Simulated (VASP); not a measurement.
The system is Ga2SnO2.

```
Ga Sn O
1.0
    -1.85000    1.85000    5.85000
     1.85000   -1.85000    5.85000
     1.85000    1.85000   -5.85000
Ga Sn O
2 1 2
Direct
  0.34000 0.34000 0.00000
  0.66000 0.66000 0.00000
  0.00000 0.00000 0.00000
  0.75000 0.25000 0.50000
  0.25000 0.75000 0.50000
```

| Item | Value |
| --- | --- |
| Program | VASP 6.6.1 |
| Task | relaxation of cell and atoms |
| Functional | PBE |
| Potentials or basis | VASP PAW PBE potentials, release 64 (Ga_d, Sn_d, O) |
| Cutoff | 600 eV |
| k mesh | 5 × 5 × 5 |
| Occupations | gaussian, width 0.15 eV |
| Spin | no spin polarisation |

At the start: pressure -4.6 GPa; volume 16.02 Å³/atom.

**Question.** How do energy, volume and symmetry change on relaxing?

**Answer.** Over 8 steps the energy falls by 95.9 meV/atom and the volume is 16.86 Å³/atom (+5.3 %); space group I4/mmm (No. 139, to 0.1 Å) before and after.

Step by step:
| step | energy change (eV) | largest force (eV/Å) | pressure (GPa) | volume (Å³) |
| --- | --- | --- | --- | --- |
| 1 | 0.0000 | 1.7975 | -4.59 | 80.09 |
| 2 | -0.2303 | 0.2552 | 4.24 | 74.87 |
| 3 | -0.2329 | 0.4201 | 3.21 | 75.33 |
| 4 | -0.3484 | 0.1034 | 2.80 | 77.17 |
| 5 | -0.4285 | 0.8202 | 3.23 | 81.45 |
| 6 | -0.4444 | 0.3028 | -3.13 | 87.88 |
| 7 | -0.4738 | 0.1842 | -0.53 | 84.94 |
| 8 | -0.4794 | 0.0556 | -0.12 | 84.32 |

Final structure:
```
CELL_PARAMETERS angstrom
-1.79341 1.79341 6.55380
1.79341 -1.79341 6.55380
1.79341 1.79341 -6.55380
ATOMIC_POSITIONS crystal
Ga 0.32207 0.32207 0.00000
Ga 0.67793 0.67793 0.00000
Sn 0.00000 0.00000 0.00000
O 0.75000 0.25000 0.50000
O 0.25000 0.75000 0.50000
```

Caveat: the relaxation stopped at a loose force limit of 0.08 eV/Å, so its end isn't a converged minimum.

The PBE cell relaxation behind this (5 atoms in its input) needed 36 min of wall time on one MPI rank of Intel Xeon 8259CL. The command was `mpirun -np 1 vasp_std > vasp.out`. The host was shared, so the time is rough.
